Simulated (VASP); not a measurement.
Here is a VASP 6.6.1 calculation.

The input INCAR:

```
PREC = Accurate ; ENCUT = 520
EDIFF = 1E-7 ; ISMEAR = 0
SIGMA = 0.1 ; LREAL = F
LASPH = T ; NELM = 150
ALGO = Normal ; ISIF = 2
LWAVE = F ; LCHARG = F
ISPIN = 2 ; MAGMOM = 2.98 2.98 2.98 -0.17
LORBIT = 11 ; LMAXMIX = 4
GGA = PS ; NBANDS = 34
```

File KPOINTS:

```
regular mesh
0
Gamma
  6 6 6
```

POSCAR

```
Mn3Sb
1.0
    3.7577694244      0.0000000000      0.0000000000
    0.0000000000      3.7577694244      0.0000000000
    0.0000000000      0.0000000000      3.7577694244
Mn Sb
3 1
Direct
    0.0000000000      0.5000000000      0.5000000000
    0.5000000000      0.0000000000      0.5000000000
    0.5000000000      0.5000000000      0.0000000000
    0.0000000000      0.0000000000      0.0000000000
```

Potentials or basis: VASP PAW PBE potentials, release 64 (Mn_pv, Sb).

The run is started by

```sh
$ cat potpaw_PBE.64/Mn_pv/POTCAR potpaw_PBE.64/Sb/POTCAR > POTCAR
$ mpirun -np 1 vasp_std > vasp.out
```

Problem. What does it give for the band gap on the k mesh?

Solution. Zero (filled and empty bands overlap).

Problem. What does it give for the site moments?

Solution. Mn +1.98; Sb -0.09 μB.

Problem. Estimate the net moment.

Solution. 6.02 μB per cell.

Caveat: spin-orbit coupling is left out, which moves the levels of the heavy elements.

The PBEsol single point behind this (4 atoms in its input) needed 92 s of wall time on one MPI rank of Intel Xeon Platinum 8259CL (Skylake/Cascade Lake). The host was shared with other jobs, which can slow a run.
